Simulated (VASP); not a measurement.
ZnO, 8 atoms in the cell. The typed cell holds 8 atoms: a = 3.266 Å, b = 3.274 Å, c = 10.619 Å, α = 90.05°, β = 89.94°, γ = 119.83°. 

* Program: VASP 6.6.1
* Task: single point
* Functional: PBE
* Potentials or basis: VASP PAW PBE potentials, release 64 (Zn, O)
* Cutoff: 520 eV
* k mesh: 6 × 6 × 2
* Occupations: gaussian, width 0.1 eV
* Spin: no spin polarisation
* Dipole correction: no
* Further INCAR settings: ALGO = Normal; EDIFF = 1e-06; NBANDS = 46

Potentials or basis: VASP PAW PBE potentials, release 64 (Zn, O).

Launch:

```sh
$ cat potpaw_PBE.64/Zn/POTCAR potpaw_PBE.64/O/POTCAR > POTCAR
$ mpirun -np 1 vasp_std > vasp.out
```

Hardware: 1 thread of Intel Xeon 6975P-C, with other jobs on the host.

Problem. Estimate the wall time of this run.

Solution. Run time: 3.4 min on 1 thread of Intel Xeon 6975P-C, on a shared host, peak memory 0.28 GiB. Counts: scf iterations 16, k points 40.
